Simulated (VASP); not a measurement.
A run of VASP 6.6.1 is set up as follows.

INCAR

```
SYSTEM = Te2Mo
PREC     = Accurate       ! precision mode
ENCUT    = 520            ! plane-wave cutoff, eV
EDIFF    = 1E-6           ! SCF threshold, eV
ISMEAR   = 0              ! smearing method
SIGMA    = 0.05           ! smearing width, eV
LREAL    = .False.        ! projectors in reciprocal space
LASPH    = .True.         ! aspherical terms in the spheres
NELM     = 100            ! most SCF steps
ALGO     = Normal         ! electronic algorithm
ISIF     = 2              ! what is computed and relaxed
LWAVE    = .False.        ! write WAVECAR
LCHARG   = .False.        ! write CHGCAR
GGA      = PE             ! functional
NBANDS   = 20             ! bands
```

KPOINTS

```
regular mesh
0
Gamma
  12 12 2
  0 0 0
```

Contents of POSCAR:

```
Te2Mo
1.0
    3.5748048849      0.0000000000      0.0000000000
   -1.7874024425      3.0958718439      0.0000000000
    0.0000000000      0.0000000000     18.7105287674
Te Mo
2 1
Direct
    0.3333333333      0.6666666667      0.8967969900
    0.3333333333      0.6666666667      0.1032030100
    0.0000000000      0.0000000000      0.0000000000
```

Potentials or basis: VASP PAW PBE potentials, release 64 (Te, Mo_sv).

Command:

```sh
$ cat potpaw_PBE.64/Te/POTCAR potpaw_PBE.64/Mo_sv/POTCAR > POTCAR
$ mpirun -np 1 vasp_std > vasp.out
```

Task: Predict the largest force.

Result: 1.435 eV/Å.

Task: Predict the band gap on the k mesh.

Result: 0.99 eV (least direct gap 1.13 eV).

Forces in eV/Å, atoms in the order of the input:
```
Te   0.000  0.000  1.435
Te   0.000  0.000 -1.435
Mo   0.000  0.000  0.000
```

Caveat: there is no dipole correction, which matters where the two faces differ; spin-orbit coupling is left out, which moves the levels of the heavy elements.

Timing: the PBE single point behind this (3 atoms in its input) took 8.4 min (wall time) on one MPI rank of virtual AMD Turin. The host was shared, so the time is rough.
